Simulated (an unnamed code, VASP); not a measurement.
**One calculation of NaCl, two programs**

Contents of INCAR:

```
SYSTEM = NaCl
ALGO = Normal
EDIFF = 1E-6
ENCUT = 500
GGA = PS
GGA_COMPAT = .FALSE.
ISIF = 2
ISMEAR = 0
LASPH = .TRUE.
LCHARG = .FALSE.
LREAL = .FALSE.
LWAVE = .FALSE.
NBANDS = 14
NELM = 120
PREC = Accurate
SIGMA = 0.1
```

Contents of KPOINTS:

```
k-points
0
G
  6 6 6
  0 0 0
```

POSCAR

```
NaCl
1.0
    3.4002785674      0.0000000000      0.0000000000
    0.0000000000      3.4002785674      0.0000000000
    0.0000000000      0.0000000000      3.4002785674
Na Cl
1 1
Direct
    0.0000000000      0.0000000000      0.0000000000
    0.5000000000      0.5000000000      0.5000000000
```

Input for the unnamed code:

```yaml
crystal:
  lattice:
    - [3.4002785674, 0.0, 0.0]
    - [0.0, 3.4002785674, 0.0]
    - [0.0, 0.0, 3.4002785674]
  atoms:
    - { symbol: Na, position: [0.0, 0.0, 0.0] }
    - { symbol: Cl, position: [0.5, 0.5, 0.5] }
basis:
  ecutwfc: 420
kpoints:
  mp_grid: { grid: [6, 6, 6] }
hamiltonian:
  xc: pbesol
scf:
  occupations: { method: gaussian, width: 0.1 }
output:
  forces: true
  stress: true
  eigenvalues: true
```

Alike in both runs: task single point; functional PBEsol; k mesh 6 × 6 × 6; occupations gaussian, width 0.1 eV; no spin polarisation.

|  | VASP | unnamed code |
| --- | --- | --- |
| version | VASP 6.6.1 | unnamed code |
| potentials or method | VASP PAW PBE potentials, release 64 (Na_pv, Cl), cutoff 500 eV | scalar-relativistic, plane waves, PAW |
| valence electrons in the cell | 14 | 16 |

|  | VASP | unnamed code | unnamed code less VASP |
| --- | --- | --- | --- |
| gap on the k mesh at the Fermi level (eV) | 4.14 | 4.14 | +0.004 |
| least direct gap on the mesh (eV) | 4.71 | 4.72 | +0.003 |
| pressure (GPa) | 1.3 | 1.3 | +0.01 |

VASP's potentials were made for PBE, not for PBEsol. The functional is the same, so the differences come from potentials, cutoffs and numerics. VASP's potentials hold 14 valence electrons a cell and the unnamed code's 16, so a difference there can come from the potentials and not from the codes.

How long it took:

- unnamed code: 1.4 s of wall time on 1 thread (processor not recorded), started by `dft run input.yaml --threads 1 --pin off --max-ram 1331MiB --backend cpu --events-out ev --progress --plain --runs-dir out`.

Each time is that of a single run on a shared host, so it is rough. A run may also have computed things that aren't shown. The unnamed code was a development build.
